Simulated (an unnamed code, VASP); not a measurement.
## One calculation of Ti2Au, two programs

INCAR

```
SYSTEM = Ti2Au
PREC = Accurate ; ENCUT = 500
EDIFF = 1E-6 ; ISMEAR = -1
SIGMA = 0.1 ; LREAL = .False.
LASPH = .True. ; NELM = 120
ALGO = Normal ; ISIF = 2
LWAVE = .False. ; LCHARG = .False.
GGA = PS ; NBANDS = 24
GGA_COMPAT = .False.
```

Contents of KPOINTS:

```
Automatic mesh
0
Gamma
  5 5 5
  0 0 0
```

POSCAR

```
Ti2Au
1.0
    0.0000000000      2.9470752800      2.9470752800
    2.9470752800      0.0000000000      2.9470752800
    2.9470752800      2.9470752800      0.0000000000
Au Ti
1 2
Direct
    0.0000000000      0.0000000000      0.0000000000
    0.2500000000      0.2500000000      0.2500000000
    0.7500000000      0.7500000000      0.7500000000
```

Input for the unnamed code:

```yaml
crystal:
  lattice:
    - [0.0, 2.94707528, 2.94707528]
    - [2.94707528, 0.0, 2.94707528]
    - [2.94707528, 2.94707528, 0.0]
  atoms:
    - { symbol: Au, position: [0.0, 0.0, 0.0] }
    - { symbol: Ti, position: [0.25, 0.25, 0.25] }
    - { symbol: Ti, position: [0.75, 0.75, 0.75] }
  symmetry: { tolerance: 0.0003 }
kpoints:
  mp_grid: { grid: [5, 5, 5], shift: [0, 0, 0] }
magnetization:
  spin_polarized: false
scf:
  occupations: { method: fermi_dirac }
  convergence: { dr2_threshold: 1.0e-11 }
  initial_density: { chi_scale: 0.3 }
hamiltonian:
  pseudopotentials: { kind: paw }
  xc: pbesol
basis:
  ecutwfc: 420
output:
  forces: true
  stress: true
  eigenvalues: true
```

Alike in both runs: task single point; functional PBEsol; k mesh 5 × 5 × 5; no spin polarisation.

```csv
,VASP,unnamed code
version,VASP 6.6.1,unnamed code
potentials or method,"VASP PAW PBE potentials, release 64 (Au, Ti_sv), cutoff 500 eV",PAW plane waves
occupations,"fermi-dirac, width 0.1 eV",fermi-dirac
valence electrons in the cell,35,43
```

|  | VASP | unnamed code | unnamed code less VASP |
| --- | --- | --- | --- |
| gap on the k mesh at the Fermi level (eV) | none | none | - |
| pressure (GPa) | 21.0 | 21.4 | +0.38 |

VASP's potentials were made for PBE, not for PBEsol. A gap of «none» marks a metal or a gap that the smearing closes. VASP's potentials hold 35 valence electrons a cell and the unnamed code's 43, so a difference there can come from the potentials and not from the codes.

The k mesh is coarse, so the values compare programs but aren't converged. Neither program's run includes spin-orbit coupling.

Time and hardware:

|  | unnamed code | VASP |
| --- | --- | --- |
| wall time | 1.7 s | not given |
| run on | 1 thread | 1 core |
| processor | Arm Neoverse V1 | Intel Xeon 6975P-C |
| launch command | `dft run input.yaml --threads 1 --pin off --max-ram 2560MiB --backend cpu --events-out ev --progress --plain --runs-dir out` | `mpirun -np 1 vasp_std > vasp.out` |

Each run was timed once on a shared host, so it is rough. A run may also have computed things that aren't shown. The unnamed code was a development build.
